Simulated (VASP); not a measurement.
Wanted: the native input for a VASP 6.6.1 run.

- Task: single point
- Functional: PBE
- Potentials or basis: VASP PAW PBE potentials, release 64 (Ru_pv, Sc_sv)
- Cutoff: 520 eV
- k mesh: 7 × 7 × 7
- Occupations: fermi-dirac, width 0.05 eV
- Spin: no spin polarisation
- Dipole correction: no
- Further INCAR settings: ALGO = Fast; EDIFF = 1e-06; NBANDS = 34

The structure of ScRu3 lies in POSCAR:

```
ScRu3
1.0
    3.9384370000      0.0000000000      0.0000000000
    0.0000000000      3.9384370000      0.0000000000
    0.0000000000      0.0000000000      3.9384370000
Ru Sc
3 1
Direct
    0.5035720000      0.4942510000     -0.0000480000
    0.5010020000      0.0022140000      0.5005980000
   -0.0068540000      0.4968940000      0.4866720000
   -0.0005020000      0.0014440000      0.0077600000
```

This cell differs from its parent crystal: atoms moved at random.

The input as run:

INCAR

```
ALGO = Fast ; EDIFF = 1E-6
ENCUT = 520 ; GGA = PE
ISIF = 2 ; ISMEAR = -1
LASPH = T ; LCHARG = F
LREAL = F ; LWAVE = F
NBANDS = 34 ; NELM = 100
PREC = Accurate ; SIGMA = 0.05
```

KPOINTS

```
k-points
0
Gamma
  7 7 7
```

Potentials or basis: VASP PAW PBE potentials, release 64 (Ru_pv, Sc_sv).

Run with:

```sh
$ cat potpaw_PBE.64/Ru_pv/POTCAR potpaw_PBE.64/Sc_sv/POTCAR > POTCAR
$ mpirun -np 1 vasp_std > vasp.out
```

Results of the run:

* Pressure: -1.2 GPa
* Largest force: 0.590 eV/Å
* Band gap on the k mesh: zero (an odd number of electrons rules out a gap without spin polarisation)

Caveat: the cell differs from its parent crystal (atoms moved at random).

Run time: 9.4 min on 1 thread of Intel Xeon 8259CL, on a shared host, peak memory 0.39 GiB.
